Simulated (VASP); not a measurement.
# HWS2 in VASP: relaxation of the atoms with PBE+D3(BJ)

Aim: the relaxation of the atoms of HWS2 with PBE+D3(BJ).

All numbers are computed with VASP 6.6.1; they aren't measurements. Logs are shortened: lines on timing, memory, paths and dates and some standing lists are left out, and cuts for length are marked.

## 1. The cell of the first run

The cell holds a slab with vacuum, 4 atoms: a = 3.160 Å, b = 3.160 Å, c = 18.652 Å, α = 90.00°, β = 90.00°, γ = 120.00°.

## 2. Relaxation of the atoms, PBE+D3(BJ), collinear spin

Contents of INCAR:

```
PREC = Accurate
ENCUT = 450
EDIFF = 1E-7
ISMEAR = 0
SIGMA = 0.05
LREAL = False
LASPH = True
NELM = 200
ALGO = Normal
ISIF = 2
LWAVE = False
LCHARG = False
ISPIN = 2
MAGMOM = 0 0 0 1
LORBIT = 11
LMAXMIX = 4
LDIPOL = True
IDIPOL = 3
DIPOL = 0.5 0.5 0.328
GGA = PE
IVDW = 12
IBRION = 2
NSW = 36
EDIFFG = -0.025
GGA_COMPAT = False
NELMIN = 4
NELMDL = -8
```

Contents of KPOINTS:

```
Automatic mesh
0
Gamma
  9 9 1
```

Contents of POSCAR:

```
HWS2
1.0
    3.1595456883      0.0000000000      0.0000000000
   -1.5797728441      2.7362468304      0.0000000000
    0.0000000000      0.0000000000     18.6521286041
S W H
2 1 1
Selective dynamics
Direct
    0.3333333333      0.6666666667      0.2144527354  F F F
    0.3333333333      0.6666666667      0.3834483858  F F F
    0.6666666667      0.3333333333      0.2989505567  F F F
    0.6666666667      1.3333333333      0.4143550929  F F T
```

Potentials or basis: VASP PAW PBE potentials, release 64 (S, W_sv, H).

Command:

```sh
cat potpaw_PBE.64/S/POTCAR potpaw_PBE.64/W_sv/POTCAR potpaw_PBE.64/H/POTCAR > POTCAR
mpirun -np 1 vasp_std > vasp.out
```

OUTCAR:

```text
PREC = Accurate
   ENCUT = 450
   EDIFF = 1E-7
   ISMEAR = 0
   LREAL = False
   LASPH = True
   NELM = 200
   ISIF = 2
   ISPIN = 2
   LORBIT = 11
   GGA = PE
   IVDW = 12
   IBRION = 2
   NSW = 36
   EDIFFG = -0.025
   NELMIN = 4
   NELMDL = -8
 IVDW          = 12

 ion  position               nearest neighbor table
   1  0.333  0.667  0.214-   3 2.41   3 2.41   3 2.41
   2  0.333  0.667  0.383-   3 2.41   3 2.41   3 2.41
   3  0.667  0.333  0.299-   4 2.15   1 2.41   1 2.41   1 2.41   2 2.41   2 2.41   2 2.41
   4  0.667  0.333  0.414-   3 2.15

  LATTYP: Found a hexagonal cell.
 ALAT       =     3.1595456883
 C/A-ratio  =     5.9034210751

  Lattice vectors:

 A1 = (   3.1595456883,   0.0000000000,   0.0000000000)
 A2 = (  -1.5797728441,   2.7362468304,   0.0000000000)
 A3 = (   0.0000000000,   0.0000000000,  18.6521286041)

Analysis of symmetry for initial positions (statically):
=====================================================================
 Subroutine PRICEL returns:
 Original cell was already a primitive cell.

 Routine SETGRP: Setting up the symmetry group for a
 hexagonal supercell.

 Subroutine GETGRP returns: Found  6 space group operations
 (whereof  6 operations were pure point group operations)
 out of a pool of 24 trial point group operations.

The static configuration has the point symmetry C_3v.

Analysis of symmetry for dynamics (positions and initial velocities):
=====================================================================
 Subroutine PRICEL returns:
 Original cell was already a primitive cell.

 Routine SETGRP: Setting up the symmetry group for a
 hexagonal supercell.

 Subroutine GETGRP returns: Found  6 space group operations
 (whereof  6 operations were pure point group operations)
 out of a pool of 24 trial point group operations.

The dynamic configuration has the point symmetry C_3v.

Analysis of constrained symmetry for selective dynamics:
=====================================================================
 Subroutine PRICEL returns:
 Original cell was already a primitive cell.

 Routine SETGRP: Setting up the symmetry group for a
 hexagonal supercell.

 Subroutine GETGRP returns: Found  6 space group operations
 (whereof  6 operations were pure point group operations)
 out of a pool of 24 trial point group operations.

The constrained configuration has the point symmetry C_3v.

Analysis of structural, dynamic, and magnetic symmetry:
=====================================================================
 Subroutine PRICEL returns:
 Original cell was already a primitive cell.

 Routine SETGRP: Setting up the symmetry group for a
 hexagonal supercell.

 Subroutine GETGRP returns: Found  6 space group operations
 (whereof  6 operations were pure point group operations)
 out of a pool of 24 trial point group operations.

The overall configuration has the point symmetry C_3v.

 Subroutine INISYM returns: Found  6 space group operations
 (whereof  6 operations are pure point group operations),
 and found     1 'primitive' translations

----------------------------------------------------------------------------------------

                                     Primitive cell

  volume of cell :     161.2532

  direct lattice vectors                    reciprocal lattice vectors
     3.159545688  0.000000000  0.000000000     0.316501199  0.182732053  0.000000000
    -1.579772844  2.736246830  0.000000000     0.000000000  0.365464105  0.000000000
[... 78 lines left out ...]
   EDIFFG = -.3E-01   stopping-criterion for IOM
   NSW    =     36    number of steps for IOM
   IBRION =      2    ionic relax: 0-MD 1-quasi-New 2-CG
   NFREE  =      1    steps in history (QN), initial steepest desc. (CG)
   ISIF   =      2    stress and relaxation
   ISYM   =      2    0-nonsym 1-usesym 2-fastsym
   POTIM  = 0.5000    time-step for ionic-motion
   TEBEG  =    0.0;   TEEND  =   0.0 temperature during run
   PSTRESS=    0.0 pullay stress
   NELECT =      27.0000    total number of electrons
   NUPDOWN=      -1.0000    fix difference up-down
   EMIN   =  10.00;   EMAX   =-10.00  energy-range for DOS
   EFERMI =   0.00;   METHOD = LEGACY
   ISMEAR =     0;   SIGMA  =   0.05  broadening in eV -4-tet -1-fermi 0-gaus
   EFERMI_NEDOS =   21; number of points for ismear=-14 and -15
   IALGO  =     38    algorithm
   IMIX   =      4    mixing-type and parameters
     AMIX     =   0.40;   BMIX     =  1.00
     AMIX_MAG =   1.60;   BMIX_MAG =  1.00
  volume/ion in A,a.u.               =      40.31       272.05
  Fermi-wavevector in a.u.,A,eV,Ry     =   0.902319  1.705135 11.077580  0.814179
  Thomas-Fermi vector in A             =   2.025508
   LORBIT       =     11    0 simple, 1 ext, 2 COOP (PROOUT), +10 PAW based schemes
   GGA     = PE    functional components
   LHFCALC =     F    Hartree Fock is set to
   AEXX    =    0.0000 exact exchange contribution
   IVDW    =    12    specifies the selected vdW correction
   LEPSILON=     F    determine dielectric tensor
   LRPA    =     F    only Hartree local field effects (RPA)
 conjugate gradient relaxation of ions
 spin polarized calculation
 Gauss-broadening in eV      SIGMA  =   0.05
  energy-cutoff  :      450.00
  volume of cell :      161.25
 maximum number of plane-waves:      3557
 NGX is ok and might be reduce to    24
   NGX = 11   NGY = 11   NGZ = 65

--------------------------------------- Ionic step        1  -------------------------------------------

 number of electron      26.9999997 magnetization       0.0012230

 number of electron      26.9999997 magnetization      -0.0122020

 Free energy of the ion-electron system (eV)
  ---------------------------------------------------
  ext. energy  EPLUGINS =         0.00000000
  ---------------------------------------------------
  free energy    TOTEN  =       -24.15036609 eV

  energy without entropy =      -24.14677661  energy(sigma->0) =      -24.14857135

------------------------ aborting loop because EDIFF is reached ----------------------------------------

 Edisp (eV)   -1.04303

 E8    (eV) :    -0.4531
[... 75 lines left out ...]
--------------------------------------- Ionic step        3  -------------------------------------------

 number of electron      26.9999998 magnetization      -0.0000028

 E-fermi :   0.0613     XC(G=0):  -4.4074

 val. band max:        0.0383905053   @ k =   0.1111   0.0000   0.0000
 cond. band min:       0.1514168808   @ k =   0.3333   0.3333   0.0000
 fundamental gap:      0.1130263755
 Fermi energy:         0.0613483671

 spin component 1

 k-point     1 :       0.0000    0.0000    0.0000
  band No.  band energies     occupation
      1     -75.3335      1.00000
      2     -39.6311      1.00000
      3     -39.4427      1.00000
      4     -39.4427      1.00000
      5     -17.0370      1.00000
      6     -15.0539      1.00000
[... 531 lines left out ...]
  FREE ENERGIE OF THE ION-ELECTRON SYSTEM (eV)
  ---------------------------------------------------
  free  energy   TOTEN  =       -25.2456034572 eV

  energy  without entropy=      -25.2437807473  energy(sigma->0) =      -25.24469210

 dipolmoment           0.000000      0.000000     -0.003179 electrons x Angstroem

--------------------------------------- Ionic step        4  -------------------------------------------

 number of electron      26.9999998 magnetization      -0.0000010

 number of electron      26.9999998 magnetization       0.0000004

------------------------ aborting loop because EDIFF is reached ----------------------------------------

 vacuum level on the upper side and lower side of the slab       (xc-potential included)        -0.070        -0.113

 Edisp (eV)   -1.05415

 E8    (eV) :    -0.4559

  FORCE on cell =-STRESS in cart. coord.  units (eV):
  Direction    XX          YY          ZZ          XY          YZ          ZX
  --------------------------------------------------------------------------------------
  -------------------------------------------------------------------------------------
  Total       0.18809     0.18809     3.78161     0.00000    -0.00000    -0.00000
  in kB       1.86882     1.86882    37.57325     0.00000    -0.00000    -0.00000
  external pressure =       13.77 kB  Pullay stress =        0.00 kB
[... 27 lines left out ...]
 number of electron      26.9999997 magnetization       0.0000003

 number of electron      26.9999997 magnetization      -0.0000001

 dipolmoment           0.000000      0.000000      0.013878 electrons x Angstroem

 Free energy of the ion-electron system (eV)
  ---------------------------------------------------
  ext. energy  EPLUGINS =         0.00000000
  ---------------------------------------------------
  free energy    TOTEN  =       -24.34620820 eV

  energy without entropy =      -24.34060560  energy(sigma->0) =      -24.34340690

 E-fermi :  -0.8272     XC(G=0):  -4.4346

 val. band max:       -0.8833451642   @ k =   0.1111   0.1111   0.0000
 cond. band min:      -0.8181693068   @ k =   0.4444   0.1111   0.0000
 fundamental gap:      0.0651758574
 Fermi energy:        -0.8271636276

 spin component 1

 k-point     1 :       0.0000    0.0000    0.0000
  band No.  band energies     occupation
      1     -75.5049      1.00000
      2     -39.7738      1.00000
      3     -39.6014      1.00000
      4     -39.6014      1.00000
      5     -16.7279      1.00000
      6     -15.0489      1.00000
[... 496 lines left out ...]
     17       2.4221      0.00000
     18       3.9961      0.00000

------------------------ aborting loop because EDIFF is reached ----------------------------------------

 vacuum level on the upper side and lower side of the slab       (xc-potential included)         0.138        -0.144

 Edisp (eV)   -1.07427

 E8    (eV) :    -0.4611

  FORCE on cell =-STRESS in cart. coord.  units (eV):
  Direction    XX          YY          ZZ          XY          YZ          ZX
  --------------------------------------------------------------------------------------
  -------------------------------------------------------------------------------------
  Total      -0.34309    -0.34309     2.02288    -0.00000     0.00000     0.00000
  in kB      -3.40887    -3.40887    20.09888    -0.00000     0.00000     0.00000
  external pressure =        4.43 kB  Pullay stress =        0.00 kB
[... 19 lines left out ...]
  FREE ENERGIE OF THE ION-ELECTRON SYSTEM (eV)
  ---------------------------------------------------
  free  energy   TOTEN  =       -25.4204755728 eV

  energy  without entropy=      -25.4148729689  energy(sigma->0) =      -25.41767427

 reached required accuracy - stopping structural energy minimisation

 vacuum level on the upper side and lower side of the slab         4.517         4.226

 total charge

# of ion       s       p       d       tot
------------------------------------------
    1        1.360   2.355   0.000   3.714
    2        1.377   2.311   0.000   3.689
    3        2.316   6.315   3.417  12.049
    4        0.390   0.009   0.000   0.399
--------------------------------------------------
tot          5.444  10.990   3.417  19.851

 magnetization (x)

# of ion       s       p       d       tot
------------------------------------------
    1       -0.000  -0.000   0.000  -0.000
    2        0.000   0.000   0.000   0.000
    3       -0.000   0.000   0.000   0.000
    4        0.000   0.000   0.000   0.000
--------------------------------------------------
tot          0.000   0.000   0.000   0.000
```

Run time: 24 min. Hardware: 1 thread of Intel Xeon 8259CL, shared host; peak memory 0.34 GiB.

What came out:

```
Free energy                                           : -25.4205 eV
Energy gained by relaxing                             : 56.8 meV/atom
Ionic steps                                           : 5
Net moment                                            : 0.00 μB per cell
Valence electrons inside the program's atomic spheres : S 3.71, 3.69; W 12.05; H 0.40
Dispersion energy per atom                            : -0.269 eV
```

Step by step:
| step | energy change (eV) | largest force on free atoms (eV/Å) | pressure (GPa) |
| --- | --- | --- | --- |
| 1 | 0.0000 | 0.5022 | 2.22 |
| 2 | -0.0127 | 0.5427 | 2.12 |
| 3 | -0.0522 | 0.5268 | 1.91 |
| 4 | -0.1407 | 0.6131 | 1.38 |
| 5 | -0.2271 | 0.0038 | 0.44 |

Final structure:
```
CELL_PARAMETERS angstrom
3.15955 0.00000 0.00000
-1.57977 2.73625 0.00000
0.00000 0.00000 18.65213
ATOMIC_POSITIONS crystal
S 0.33333 0.66667 0.21445
S 0.33333 0.66667 0.38345
W 0.66667 0.33333 0.29895
H 0.66667 0.33333 0.44293
```

Caveat: spin-orbit coupling is left out, which moves the levels of the heavy elements.
